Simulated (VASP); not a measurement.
Mn2Te2S: single point with r2SCAN

The system is Mn2Te2S.

```
Mn Te S
1.0
     3.80229    0.06274    0.03475
    -1.84681    3.33083   -0.03970
    -1.80188    1.02916    9.58024
Mn Te S
2 2 1
Direct
  0.09854 0.87350 0.32353
  0.88773 0.09723 0.67617
  0.69972 0.29585 0.15072
  0.29953 0.72897 0.85938
  0.50756 0.51280 0.49643
```

- Program: VASP 6.6.1
- Task: single point
- Functional: r2SCAN
- Potentials or basis: VASP PAW PBE potentials, release 64 (Mn_pv, Te, S)
- Cutoff: 550 eV
- k mesh: 5 × 5 × 2, shifted
- Occupations: fermi-dirac, width 0.1 eV
- Spin: no spin polarisation

```
Pressure               : -15.4 GPa
Largest force          : 2.591 eV/Å
Band gap on the k mesh : zero (bands 22 and 23 overlap by 0.08 eV)
```

Forces on the atoms (eV/Å):
```
Mn  -0.107 -0.095 -0.150
Mn  -0.027 -0.161  0.503
Te   0.169 -0.099  2.182
Te  -0.046 -0.003 -2.591
S    0.012  0.357  0.056
```

Stress tensor (GPa, compression positive):
```
-14.28  -0.67  -0.79
 -0.67 -14.56   0.55
 -0.79   0.55 -17.22
```

Levels at points of the mesh, in eV from the Fermi level:
| k point | band 20 | band 21 | band 22 | band 23 | band 24 | band 25 |
| --- | --- | --- | --- | --- | --- | --- |
| (0.10, 0.10, 0.25) | -0.36 | -0.25 | -0.07 | 0.05 | 0.34 | 1.14 |

Run time: 8.5 min on 1 thread of Intel Xeon 8481C (shared host), peak memory 0.33 GiB.

Caveat: the k points lie up to 0.38 Å⁻¹ apart; the PAW data sets were made with another functional, which shifts forces and pressure a little; spin-orbit coupling is left out, which moves the levels of the heavy elements; the run has no spin polarisation; semilocal functionals often make such compounds metallic where correlation or magnetic order opens a gap, which also shifts bond lengths. Spin polarisation is off, so any magnetic state and its effect on volume and gap are missing.
